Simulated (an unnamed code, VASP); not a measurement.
# Two plane-wave programs on Cd4Te

```xyz
5
Lattice="4.9581 0.0000 0.0000 0.0000 4.9581 0.0000 0.0000 0.0000 4.9581" Properties=species:S:1:pos:R:3 pbc="T T T"
Cd    2.4791    2.4791    2.4791
Cd    0.0000    2.4791    2.4791
Cd    2.4791    0.0000    2.4791
Cd    2.4791    2.4791    0.0000
Te    0.0000    0.0000    0.0000
```

Change from the starting cell: species swapped into the Mn4N type (Pm-3m, No. 221).

Alike in both runs: task relaxation of cell and atoms; functional PBE; k mesh 4 × 4 × 4; occupations gaussian, width 0.1 eV; no spin polarisation.

|  | VASP | unnamed code |
| --- | --- | --- |
| version | VASP 6.6.1 | unnamed code |
| potentials or method | VASP PAW PBE potentials, release 64 (Cd, Te), cutoff 600 eV | scalar-relativistic, plane waves, PAW |
| valence electrons in the cell | 54 | 96 |

|  | VASP | unnamed code | unnamed code less VASP |
| --- | --- | --- | --- |
| gap on the k mesh at the Fermi level, each at its own relaxed structure (eV) | none | none | - |
| relaxed volume (Å³/atom) | 32.92 | 32.54 | -0.376 |
| relaxed cell length with the largest relative difference (Å) | 5.480 | 5.459 | -0.0209 |

A gap of «none» marks a metal or a gap that the smearing closes. VASP's potentials hold 54 valence electrons a cell and the unnamed code's 96, so a difference there can come from the potentials and not from the codes.

Spin-orbit coupling is off throughout. Noted on VASP's run: the volume moved by over 15 %.

Cost of the runs:

- unnamed code: 39 s of wall time on 1 thread of an Intel Xeon at 2.7 GHz, started by `dft run input.yaml --threads 1 --pin off --max-ram 2560MiB --backend cpu --events-out ev --progress --plain --runs-dir out`.

Each run was timed once on a shared host, so it is rough. The unnamed code's time covers its whole relaxation, of 7 steps. The unnamed code was a development build.
